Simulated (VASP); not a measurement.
# HfC2 (Fm-3m) in VASP: single point with PBE+U

Aim: the single point of HfC2 with PBE+U.

Program: VASP 6.6.1. These are calculated values, not measurements. Logs are shortened: lines on timing, memory, paths and dates and some standing lists are left out, and cuts for length are marked.

**1. The cell of the first run**

The structure is cubic, space group Fm-3m (No. 225). The conventional cell has a = 5.141 Å, b = 5.141 Å, c = 5.141 Å, α = 90.00°, β = 90.00°, γ = 90.00°. Within 2.9 Å of Hf (site symmetry m-3m) lie 8 C at 2.23 Å. C (site symmetry -43m) has 4 Hf at 2.23 Å and 6 C at 2.57 Å within 2.9 Å.

**2. Single point, PBE+U**

INCAR

```
ALGO = Normal ; EDIFF = 1E-6
ENCUT = 600 ; GGA = PE
GGA_COMPAT = False ; ISIF = 2
ISMEAR = 1 ; LASPH = True
LCHARG = False ; LDAU = True
LDAUJ = 0 0 ; LDAUL = 2 -1
LDAUPRINT = 1 ; LDAUTYPE = 2
LDAUU = 4 0 ; LMAXMIX = 4
LREAL = False ; LWAVE = False
NBANDS = 16 ; NELM = 200
PREC = Accurate ; SIGMA = 0.025
```

KPOINTS

```
k-points
0
Gamma
  6 6 6
```

POSCAR

```
HfC2
1.0
    0.0000000000      2.5704480000      2.5704480000
    2.5704480000      0.0000000000      2.5704480000
    2.5704480000      2.5704480000      0.0000000000
Hf C
1 2
Direct
    0.0000000000      0.0000000000      0.0000000000
    0.2500000000      0.2500000000      0.2500000000
    0.7500000000      0.7500000000      0.7500000000
```

Potentials or basis: VASP PAW PBE potentials, release 64 (Hf_pv, C).

On the command line:

```bash
$ cat potpaw_PBE.64/Hf_pv/POTCAR potpaw_PBE.64/C/POTCAR > POTCAR
$ mpirun -np 1 vasp_std > vasp.out
```

OUTCAR:

```text
EDIFF = 1E-6
   ENCUT = 600
   GGA = PE
   ISIF = 2
   ISMEAR = 1
   LASPH = True
   LREAL = False
   NELM = 200
   PREC = Accurate

 ion  position               nearest neighbor table
   1  0.000  0.000  0.000-   3 2.23   3 2.23   3 2.23   2 2.23   3 2.23   2 2.23   2 2.23   2 2.23

   2  0.250  0.250  0.250-   1 2.23   1 2.23   1 2.23   1 2.23
   3  0.750  0.750  0.750-   1 2.23   1 2.23   1 2.23   1 2.23

  LATTYP: Found a face centered cubic cell.
 ALAT       =     5.1408960000

  Lattice vectors:

 A1 = (   0.0000000000,   2.5704480000,   2.5704480000)
 A2 = (   2.5704480000,   0.0000000000,   2.5704480000)
 A3 = (   2.5704480000,   2.5704480000,   0.0000000000)

Analysis of symmetry for initial positions (statically):
=====================================================================
 Subroutine PRICEL returns:
 Original cell was already a primitive cell.

 Routine SETGRP: Setting up the symmetry group for a
 face centered cubic supercell.

 Subroutine GETGRP returns: Found 48 space group operations
 (whereof 48 operations were pure point group operations)
 out of a pool of 48 trial point group operations.

The static configuration has the point symmetry O_h .

Analysis of symmetry for dynamics (positions and initial velocities):
=====================================================================
 Subroutine PRICEL returns:
 Original cell was already a primitive cell.

 Routine SETGRP: Setting up the symmetry group for a
 face centered cubic supercell.

 Subroutine GETGRP returns: Found 48 space group operations
 (whereof 48 operations were pure point group operations)
 out of a pool of 48 trial point group operations.

The dynamic configuration has the point symmetry O_h .

 Subroutine INISYM returns: Found 48 space group operations
 (whereof 48 operations are pure point group operations),
 and found     1 'primitive' translations

----------------------------------------------------------------------------------------

                                     Primitive cell

  volume of cell :      33.9669

  direct lattice vectors                    reciprocal lattice vectors
     0.000000000  2.570448000  2.570448000    -0.194518621  0.194518621  0.194518621
     2.570448000  0.000000000  2.570448000     0.194518621 -0.194518621  0.194518621
     2.570448000  2.570448000  0.000000000     0.194518621  0.194518621 -0.194518621

  length of vectors
     3.635162423  3.635162423  3.635162423     0.336916134  0.336916134  0.336916134

  position of ions in fractional coordinates (direct lattice)
     0.000000000  0.000000000  0.000000000
     0.250000000  0.250000000  0.250000000
     0.750000000  0.750000000  0.750000000

  ion indices of the primitive-cell ions
   primitive index   ion index
                 1           1
                 2           2
                 3           3

----------------------------------------------------------------------------------------

 KPOINTS: k-points

Automatic generation of k-mesh.
 Grid dimensions read from file:
 generate k-points for:    6    6    6

 Generating k-lattice:

  Cartesian coordinates                     Fractional coordinates (reciprocal lattice)
    -0.032419770  0.032419770  0.032419770     0.166666667  0.000000000  0.000000000
     0.032419770 -0.032419770  0.032419770     0.000000000  0.166666667  0.000000000
     0.032419770  0.032419770 -0.032419770     0.000000000  0.000000000  0.166666667

  Length of vectors
[... 33 lines left out ...]
   ions per type =               1   2
   NGX,Y,Z   is equivalent  to a cutoff of  13.72, 13.72, 13.72 a.u.
   NGXF,Y,Z  is equivalent  to a cutoff of  27.44, 27.44, 27.44 a.u.
 SYSTEM =  unknown system
   PREC   = accura    normal or accurate (medium, high low for compatibility)
   ISTART =      0    job   : 0-new  1-cont  2-samecut
   ICHARG =      2    charge: 1-file 2-atom 10-const
   ISPIN  =      1    spin polarized calculation?
   LNONCOLLINEAR =      F non collinear calculations
   LSORBIT =      F    spin-orbit coupling
   LASPH  =      T    aspherical Exc in radial PAW
   ENCUT  =  600.0 eV  44.10 Ry    6.64 a.u.   7.26  7.26  7.26*2*pi/ulx,y,z
   NELM   =    200;   NELMIN=  2; NELMDL= -5     # of ELM steps
   EDIFF  = 0.1E-05   stopping-criterion for ELM
   LREAL  =      F    real-space projection
   EDIFFG = 0.1E-04   stopping-criterion for IOM
   NSW    =      0    number of steps for IOM
   IBRION =     -1    ionic relax: 0-MD 1-quasi-New 2-CG
   NFREE  =      0    steps in history (QN), initial steepest desc. (CG)
   ISIF   =      2    stress and relaxation
   ISYM   =      2    0-nonsym 1-usesym 2-fastsym
   POTIM  = 0.5000    time-step for ionic-motion
   TEBEG  =    0.0;   TEEND  =   0.0 temperature during run
   PSTRESS=    0.0 pullay stress
   NELECT =      18.0000    total number of electrons
   NUPDOWN=      -1.0000    fix difference up-down
   EMIN   =  10.00;   EMAX   =-10.00  energy-range for DOS
   EFERMI =   0.00;   METHOD = LEGACY
   ISMEAR =     1;   SIGMA  =   0.03  broadening in eV -4-tet -1-fermi 0-gaus
   EFERMI_NEDOS =   21; number of points for ismear=-14 and -15
   IALGO  =     38    algorithm
   IMIX   =      4    mixing-type and parameters
     AMIX     =   0.40;   BMIX     =  1.00
     AMIX_MAG =   1.60;   BMIX_MAG =  1.00
  volume/ion in A,a.u.               =      11.32        76.41
  Fermi-wavevector in a.u.,A,eV,Ry     =   1.324789  2.503489 23.879136  1.755067
  Thomas-Fermi vector in A             =   2.454298
   LORBIT       =      0    0 simple, 1 ext, 2 COOP (PROOUT), +10 PAW based schemes
 LDA+U is selected, type is set to LDAUTYPE =  2
   angular momentum for each species LDAUL =     2   -1
   U (eV)           for each species LDAUU =   4.0  0.0
   J (eV)           for each species LDAUJ =   0.0  0.0
   GGA     = PE    functional components
   LHFCALC =     F    Hartree Fock is set to
   AEXX    =    0.0000 exact exchange contribution
   IVDW    =     0    specifies the selected vdW correction
   LEPSILON=     F    determine dielectric tensor
   LRPA    =     F    only Hartree local field effects (RPA)
 non-spin polarized calculation
 Methfessel and Paxton  Order N= 1 SIGMA  =   0.03
  energy-cutoff  :      600.00
  volume of cell :       33.97
 maximum number of plane-waves:      1158
 NGX is ok and might be reduce to    30

atom =   1  type =  1  l = 2

 onsite density matrix

spin component  1

  0.2199 -0.0000 -0.0000 -0.0000  0.0000
 -0.0000  0.2199 -0.0000 -0.0000  0.0000
 -0.0000 -0.0000  0.0905 -0.0000  0.0000
 -0.0000 -0.0000 -0.0000  0.2199  0.0000
  0.0000  0.0000  0.0000  0.0000  0.0905

spin component  2

  0.2199 -0.0000 -0.0000 -0.0000  0.0000
 -0.0000  0.2199 -0.0000 -0.0000  0.0000
 -0.0000 -0.0000  0.0905 -0.0000  0.0000
 -0.0000 -0.0000 -0.0000  0.2199  0.0000
  0.0000  0.0000  0.0000  0.0000  0.0905

 occupancies and eigenvectors

  o =  0.0905  v =  0.0000 -0.0000  0.1987  0.0000 -0.9801  0.0000  0.0000  0.0000  0.0000  0.0000      0.0000  0.0000  0.0000  0.0000  0.0000  0.0000  0.0000  0.0000  0.0000  0.0000
  o =  0.0905  v =  0.0000  0.0000  0.0000  0.0000  0.0000  0.0000 -0.0000  0.1987  0.0000 -0.9801      0.0000  0.0000  0.0000  0.0000  0.0000  0.0000  0.0000  0.0000  0.0000  0.0000
  o =  0.0905  v =  0.0000  0.0000  0.0000  0.0000  0.0000  0.0000 -0.0000  0.9801 -0.0000  0.1987      0.0000  0.0000  0.0000  0.0000  0.0000  0.0000  0.0000  0.0000  0.0000  0.0000
  o =  0.0905  v =  0.0000 -0.0000  0.9801 -0.0000  0.1987  0.0000  0.0000  0.0000  0.0000  0.0000      0.0000  0.0000  0.0000  0.0000  0.0000  0.0000  0.0000  0.0000  0.0000  0.0000
  o =  0.2199  v =  0.0000 -0.1882 -0.0000 -0.9821 -0.0000  0.0000  0.0000  0.0000  0.0000  0.0000      0.0000  0.0000  0.0000  0.0000  0.0000  0.0000  0.0000  0.0000  0.0000  0.0000
  o =  0.2199  v =  0.0000  0.0000  0.0000  0.0000  0.0000  0.0000 -0.1882 -0.0000 -0.9821 -0.0000      0.0000  0.0000  0.0000  0.0000  0.0000  0.0000  0.0000  0.0000  0.0000  0.0000
  o =  0.2199  v =  0.0000  0.9821  0.0000 -0.1882 -0.0000  0.0000  0.0000  0.0000  0.0000  0.0000      0.0000  0.0000  0.0000  0.0000  0.0000  0.0000  0.0000  0.0000  0.0000  0.0000
  o =  0.2199  v =  0.0000  0.0000  0.0000  0.0000  0.0000  0.0000  0.9821  0.0000 -0.1882 -0.0000      0.0000  0.0000  0.0000  0.0000  0.0000  0.0000  0.0000  0.0000  0.0000  0.0000
  o =  0.2199  v =  1.0000  0.0000  0.0000  0.0000  0.0000  0.0000  0.0000  0.0000  0.0000  0.0000      0.0000  0.0000  0.0000  0.0000  0.0000  0.0000  0.0000  0.0000  0.0000  0.0000
  o =  0.2199  v =  0.0000  0.0000  0.0000  0.0000  0.0000  1.0000  0.0000  0.0000  0.0000  0.0000      0.0000  0.0000  0.0000  0.0000  0.0000  0.0000  0.0000  0.0000  0.0000  0.0000

 number of electron      18.0000000 magnetization

 Free energy of the ion-electron system (eV)
  ---------------------------------------------------
  ext. energy  EPLUGINS =         0.00000000
  ---------------------------------------------------
  free energy    TOTEN  =       -21.61572355 eV

  energy without entropy =      -21.61530876  energy(sigma->0) =      -21.61558529

 E-fermi :   5.9878     XC(G=0): -11.9136

 val. band max:        5.7344140354   @ k =   0.5000   0.1667   0.0000
 cond. band min:       5.9950523122   @ k =   0.5000   0.3333   0.0000
 fundamental gap:      0.2606382768
 Fermi energy:         5.9878196748

 k-point     1 :       0.0000    0.0000    0.0000
  band No.  band energies     occupation
      1     -24.6629      2.00000
      2     -24.6629      2.00000
      3     -24.6629      2.00000
      4      -7.9347      2.00000
      5      -0.3876      2.00000
      6       1.0458      2.00000
[... 281 lines left out ...]
      3     -24.7850      2.00000
      4      -3.9119      2.00000
      5      -3.8320      2.00000
      6      -0.0925      2.00000
[... 8 lines left out ...]
     15      15.0387      0.00000
     16      15.3901      0.00000

------------------------ aborting loop because EDIFF is reached ----------------------------------------

  FORCE on cell =-STRESS in cart. coord.  units (eV):
  Direction    XX          YY          ZZ          XY          YZ          ZX
  --------------------------------------------------------------------------------------
  -------------------------------------------------------------------------------------
  Total        7.0216742      7.0216742      7.0216742      0.0000000      0.0000000     -0.0000000
  in kB      331.2034037    331.2034037    331.2034037      0.0000000      0.0000000     -0.0000000
  external PRESSURE =     331.2034037 kB  Pullay stress =       0.0000000 kB

 VOLUME and BASIS-vectors are now :
 -----------------------------------------------------------------------------
  energy-cutoff  :      600.00
  volume of cell :       33.97
      direct lattice vectors                 reciprocal lattice vectors
     0.000000000  2.570448000  2.570448000    -0.194518621  0.194518621  0.194518621
     2.570448000  0.000000000  2.570448000     0.194518621 -0.194518621  0.194518621
     2.570448000  2.570448000  0.000000000     0.194518621  0.194518621 -0.194518621

 POSITION                                       TOTAL-FORCE (eV/Angst)
 -----------------------------------------------------------------------------------
      0.00000      0.00000      0.00000        -0.000000      0.000000      0.000000
      1.28522      1.28522      1.28522         0.000000     -0.000000      0.000000
      3.85567      3.85567      3.85567        -0.000000      0.000000     -0.000000
 -----------------------------------------------------------------------------------
    total drift:                                0.000000     -0.000000     -0.000000

  FREE ENERGIE OF THE ION-ELECTRON SYSTEM (eV)
  ---------------------------------------------------
  free  energy   TOTEN  =       -21.6157235547 eV

  energy  without entropy=      -21.6153087562  energy(sigma->0) =      -21.61558529
```

Wall time 20 s (1 thread of Intel Xeon 8481C, shared host); peak memory 0.17 GiB.

Results:

```
Free energy            : -21.6157 eV
Pressure               : 33.1 GPa
Band gap on the k mesh : zero (bands 9 and 10 overlap by 2.35 eV)
```

Eigenvalues of the final occupation matrices:
```
    site  spin  trace               eigenvalues
site 1 d     1   0.84  0.09 0.09 0.22 0.22 0.22
site 1 d     2   0.84  0.09 0.09 0.22 0.22 0.22
```

Caveat: the cell stands under pressure; spin-orbit coupling is left out, which moves the levels of the heavy elements; U without spin polarisation on a metal has little footing; the U is typed as a test and isn't derived for this compound.

The gap in the log of VASP goes by the Fermi energy; the results here count the filled bands.